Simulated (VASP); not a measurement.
# Mg (P6_3/mmc) in VASP: single point with LDA

Aim: the single point of Mg with LDA.

Program: VASP 6.6.1. These are calculated values, not measurements. Logs are shortened: lines on timing, memory, paths and dates and some standing lists are left out, and cuts for length are marked.

## 1. The cell of the first run

Symmetry: P6_3/mmc, No. 194, hexagonal system. The conventional cell has a = 3.131 Å, b = 3.131 Å, c = 5.083 Å, α = 90.00°, β = 90.00°, γ = 120.00°. Mg (site symmetry -6m2) has 12 Mg at 3.12 to 3.13 Å within 4.1 Å.

## 2. Single point, LDA

INCAR

```
SYSTEM = Mg
PREC = Accurate ; ENCUT = 600
EDIFF = 1E-6 ; ISMEAR = 0
SIGMA = 0.05 ; LREAL = .False.
LASPH = .True. ; NELM = 120
ALGO = Normal ; ISIF = 2
LWAVE = .False. ; LCHARG = .False.
GGA = CA ; NBANDS = 9
GGA_COMPAT = .False.
```

KPOINTS

```
Automatic mesh
0
Gamma
  9 9 5
  0 0 0
```

POSCAR

```
Mg
1.0
    3.1310587135      0.0000000000      0.0000000000
   -1.5655293567      2.7115763866      0.0000000000
    0.0000000000      0.0000000000      5.0832755363
Mg
2
Direct
    0.3333333333      0.6666666667      0.2500000000
    0.6666666667      0.3333333333      0.7500000000
```

Potentials or basis: VASP PAW LDA potentials, release 64 (Mg).

The run is started by

```
> cat potpaw_LDA.64/Mg/POTCAR > POTCAR
> mpirun -np 1 vasp_std > vasp.out
```

OUTCAR:

```text
SYSTEM = Mg
   PREC = Accurate
   ENCUT = 600
   EDIFF = 1E-6
   ISMEAR = 0
   LREAL = .False.
   LASPH = .True.
   NELM = 120
   ISIF = 2
   GGA = CA

 ion  position               nearest neighbor table
   1  0.333  0.667  0.250-   2 3.12   2 3.12   2 3.12   2 3.12   2 3.12   2 3.12
   2  0.667  0.333  0.750-   1 3.12   1 3.12   1 3.12   1 3.12   1 3.12   1 3.12

  LATTYP: Found a hexagonal cell.
 ALAT       =     3.1310587135
 C/A-ratio  =     1.6235005477

  Lattice vectors:

 A1 = (   3.1310587135,   0.0000000000,   0.0000000000)
 A2 = (  -1.5655293567,   2.7115763866,   0.0000000000)
 A3 = (   0.0000000000,   0.0000000000,   5.0832755363)

Analysis of symmetry for initial positions (statically):
=====================================================================
 Subroutine PRICEL returns:
 Original cell was already a primitive cell.

 Routine SETGRP: Setting up the symmetry group for a
 hexagonal supercell.

 Subroutine GETGRP returns: Found 24 space group operations
 (whereof 12 operations were pure point group operations)
 out of a pool of 24 trial point group operations.

The static configuration has the point symmetry D_3d.
 The point group associated with its full space group is D_6h.

Analysis of symmetry for dynamics (positions and initial velocities):
=====================================================================
 Subroutine PRICEL returns:
 Original cell was already a primitive cell.

 Routine SETGRP: Setting up the symmetry group for a
 hexagonal supercell.

 Subroutine GETGRP returns: Found 24 space group operations
 (whereof 12 operations were pure point group operations)
 out of a pool of 24 trial point group operations.

The dynamic configuration has the point symmetry D_3d.
 The point group associated with its full space group is D_6h.

 Subroutine INISYM returns: Found 24 space group operations
 (whereof 12 operations are pure point group operations),
 and found     1 'primitive' translations

----------------------------------------------------------------------------------------

                                     Primitive cell

  volume of cell :      43.1575

  direct lattice vectors                    reciprocal lattice vectors
     3.131058713  0.000000000  0.000000000     0.319380788  0.184394584  0.000000000
    -1.565529357  2.711576387  0.000000000     0.000000000  0.368789168  0.000000000
     0.000000000  0.000000000  5.083275536     0.000000000  0.000000000  0.196723548

  length of vectors
     3.131058713  3.131058713  5.083275536     0.368789168  0.368789168  0.196723548

  position of ions in fractional coordinates (direct lattice)
     0.333333333  0.666666667  0.250000000
     0.666666667  0.333333333  0.750000000

  ion indices of the primitive-cell ions
   primitive index   ion index
                 1           1
                 2           2

----------------------------------------------------------------------------------------

 KPOINTS: Automatic mesh

Automatic generation of k-mesh.
 Grid dimensions read from file:
 generate k-points for:    9    9    5

 Generating k-lattice:

  Cartesian coordinates                     Fractional coordinates (reciprocal lattice)
     0.035486754  0.020488287  0.000000000     0.111111111 -0.000000000  0.000000000
     0.000000000  0.040976574  0.000000000     0.000000000  0.111111111  0.000000000
     0.000000000  0.000000000  0.039344710     0.000000000  0.000000000  0.200000000

  Length of vectors
     0.040976574  0.040976574  0.039344710

  Shift w.r.t. Gamma in fractional coordinates (k-lattice)
     0.000000000  0.000000000  0.000000000

 Subroutine IBZKPT returns following result:
 ===========================================

 Found     36 irreducible k-points:

 Following reciprocal coordinates:
            Coordinates               Weight
  0.000000  0.000000  0.000000      1.000000
  0.111111  0.000000  0.000000      6.000000
  0.222222  0.000000  0.000000      6.000000
  0.333333  0.000000  0.000000      6.000000
  0.444444  0.000000  0.000000      6.000000
  0.111111  0.111111  0.000000      6.000000
[... 16 lines left out ...]
  0.333333  0.222222  0.200000     24.000000
  0.333333  0.333333  0.200000      4.000000
 [... further k-points ...]
   k-points           NKPTS =     36   k-points in BZ     NKDIM =     36   number of bands    NBANDS=      9
   number of dos      NEDOS =    301   number of ions     NIONS =      2
   total plane-waves  NPLWV =  32928
   dimension x,y,z NGX =    28 NGY =   28 NGZ =   42
   dimension x,y,z NGXF=    56 NGYF=   56 NGZF=   84
   ions per type =               2
   NGX,Y,Z   is equivalent  to a cutoff of  14.87, 14.87, 13.74 a.u.
   NGXF,Y,Z  is equivalent  to a cutoff of  29.73, 29.73, 27.47 a.u.
 SYSTEM =  Mg
   PREC   = accura    normal or accurate (medium, high low for compatibility)
   ISTART =      0    job   : 0-new  1-cont  2-samecut
   ICHARG =      2    charge: 1-file 2-atom 10-const
   ISPIN  =      1    spin polarized calculation?
   LNONCOLLINEAR =      F non collinear calculations
   LSORBIT =      F    spin-orbit coupling
   LASPH  =      T    aspherical Exc in radial PAW
   ENCUT  =  600.0 eV  44.10 Ry    6.64 a.u.   6.25  6.25 10.15*2*pi/ulx,y,z
   NELM   =    120;   NELMIN=  2; NELMDL= -5     # of ELM steps
   EDIFF  = 0.1E-05   stopping-criterion for ELM
   LREAL  =      F    real-space projection
   EDIFFG = 0.1E-04   stopping-criterion for IOM
   NSW    =      0    number of steps for IOM
   IBRION =     -1    ionic relax: 0-MD 1-quasi-New 2-CG
   NFREE  =      0    steps in history (QN), initial steepest desc. (CG)
   ISIF   =      2    stress and relaxation
   ISYM   =      2    0-nonsym 1-usesym 2-fastsym
   POTIM  = 0.5000    time-step for ionic-motion
   TEBEG  =    0.0;   TEEND  =   0.0 temperature during run
   PSTRESS=    0.0 pullay stress
   NELECT =       4.0000    total number of electrons
   NUPDOWN=      -1.0000    fix difference up-down
   EMIN   =  10.00;   EMAX   =-10.00  energy-range for DOS
   EFERMI =   0.00;   METHOD = LEGACY
   ISMEAR =     0;   SIGMA  =   0.05  broadening in eV -4-tet -1-fermi 0-gaus
   EFERMI_NEDOS =   21; number of points for ismear=-14 and -15
   IALGO  =     38    algorithm
   IMIX   =      4    mixing-type and parameters
     AMIX     =   0.40;   BMIX     =  1.00
     AMIX_MAG =   1.60;   BMIX_MAG =  1.00
  volume/ion in A,a.u.               =      21.58       145.62
  Fermi-wavevector in a.u.,A,eV,Ry     =   0.740871  1.400043  7.468100  0.548890
  Thomas-Fermi vector in A             =   1.835377
   LORBIT       =      0    0 simple, 1 ext, 2 COOP (PROOUT), +10 PAW based schemes
   GGA     = CA    functional components
   LHFCALC =     F    Hartree Fock is set to
   AEXX    =    0.0000 exact exchange contribution
   IVDW    =     0    specifies the selected vdW correction
   LEPSILON=     F    determine dielectric tensor
   LRPA    =     F    only Hartree local field effects (RPA)
 non-spin polarized calculation
 Gauss-broadening in eV      SIGMA  =   0.05
  energy-cutoff  :      600.00
  volume of cell :       43.16
 maximum number of plane-waves:      1460
 NGX is ok and might be reduce to    28

 number of electron       4.0000000 magnetization

 Free energy of the ion-electron system (eV)
  ---------------------------------------------------
  ext. energy  EPLUGINS =         0.00000000
  ---------------------------------------------------
  free energy    TOTEN  =        -3.61572307 eV

  energy without entropy =       -3.61486931  energy(sigma->0) =       -3.61529619

 E-fermi :   2.7462     XC(G=0):  -8.8816

 val. band max:        2.7386206965   @ k =   0.4444   0.0000   0.4000
 cond. band min:       2.8505243605   @ k =   0.4444   0.1111   0.4000
 fundamental gap:      0.1119036640
 Fermi energy:         2.7462175908

 k-point     1 :       0.0000    0.0000    0.0000
  band No.  band energies     occupation
      1      -4.3914      2.00000
      2       1.0458      2.00000
      3       1.5243      2.00000
      4      14.0533      0.00000
      5      14.0533      0.00000
      6      14.2248      0.00000
      7      14.2248      0.00000
      8      14.9744      0.00000
      9      16.7538      0.00000

 k-point     2 :       0.1111    0.0000    0.0000
  band No.  band energies     occupation
      1      -4.1386      2.00000
      2       1.2748      2.00000
      3       1.7689      2.00000
      4      10.8665      0.00000
      5      12.4753      0.00000
      6      13.2791      0.00000
      7      15.7059      0.00000
      8      15.8253      0.00000
      9      16.0886      0.00000

 k-point     3 :       0.2222    0.0000    0.0000
  band No.  band energies     occupation
      1      -3.3846      2.00000
      2       1.9627      2.00000
      3       2.4814      2.00000
      4       7.5149      0.00000
      5      11.2275      0.00000
      6      11.5193      0.00000
      7      12.3611      0.00000
      8      13.9086      0.00000
      9      15.8243      0.00000

 k-point     4 :       0.3333    0.0000    0.0000
  band No.  band energies     occupation
      1      -2.1420      2.00000
      2       3.1113      0.00000
      3       3.3957      0.00000
      4       4.7838      0.00000
      5       9.3687      0.00000
      6       9.5369      0.00000
      7      10.3981      0.00000
      8      12.2653      0.00000
      9      14.8727      0.00000
[... 205 lines left out ...]
 k-point    22 :       0.2222    0.2222    0.2000
  band No.  band energies     occupation
      1      -1.1797      2.00000
      2       2.0964      2.00000
      3       5.1576      0.00000
      4       5.1587      0.00000
      5       6.8045      0.00000
      6       8.6267      0.00000
      7       8.8231      0.00000
      8      12.8322      0.00000
      9      13.1611      0.00000

 k-point    23 :       0.3333    0.2222    0.2000
  band No.  band energies     occupation
      1       0.5076      2.00000
      2       2.5563      2.00000
      3       3.7916      0.00000
      4       4.8063      0.00000
      5       6.0707      0.00000
      6       7.8294      0.00000
      7       8.8100      0.00000
      8      10.6051      0.00000
      9      12.6089      0.00000

 k-point    24 :       0.3333    0.3333    0.2000
  band No.  band energies     occupation
      1       2.3497      2.00000
      2       2.3843      2.00000
      3       2.3843      2.00000
      4       5.5598      0.00000
      5       5.9270      0.00000
      6       5.9270      0.00000
      7       9.9067      0.00000
      8      10.5929      0.00000
      9      10.5929      0.00000

 [... further k-points ...]

------------------------ aborting loop because EDIFF is reached ----------------------------------------

  FORCE on cell =-STRESS in cart. coord.  units (eV):
  Direction    XX          YY          ZZ          XY          YZ          ZX
  --------------------------------------------------------------------------------------
  -------------------------------------------------------------------------------------
  Total       -0.1275468     -0.1275468     -0.0084032     -0.0000000      0.0000000     -0.0000000
  in kB       -4.7350367     -4.7350367     -0.3119610     -0.0000000      0.0000000     -0.0000000
  external PRESSURE =      -3.2606781 kB  Pullay stress =       0.0000000 kB

 VOLUME and BASIS-vectors are now :
 -----------------------------------------------------------------------------
  energy-cutoff  :      600.00
  volume of cell :       43.16
      direct lattice vectors                 reciprocal lattice vectors
     3.131058713  0.000000000  0.000000000     0.319380788  0.184394584  0.000000000
    -1.565529357  2.711576387  0.000000000     0.000000000  0.368789168  0.000000000
     0.000000000  0.000000000  5.083275536     0.000000000  0.000000000  0.196723548

 POSITION                                       TOTAL-FORCE (eV/Angst)
 -----------------------------------------------------------------------------------
     -0.00000      1.80772      1.27082         0.000000     -0.000000      0.000000
      1.56553      0.90386      3.81246        -0.000000      0.000000      0.000000
 -----------------------------------------------------------------------------------
    total drift:                               -0.000000      0.000000     -0.000000

  FREE ENERGIE OF THE ION-ELECTRON SYSTEM (eV)
  ---------------------------------------------------
  free  energy   TOTEN  =        -3.6157230685 eV

  energy  without entropy=       -3.6148693062  energy(sigma->0) =       -3.61529619
```

Wall time 15 s (1 thread of Intel Xeon 8481C, shared host); peak memory 0.15 GiB.

Results:

* Free energy: -3.6157 eV
* Pressure: -0.3 GPa
* Band gap on the k mesh: zero (bands 2 and 3 overlap by 2.28 eV)

The gap in the log of VASP goes by the Fermi energy; the results here count the filled bands.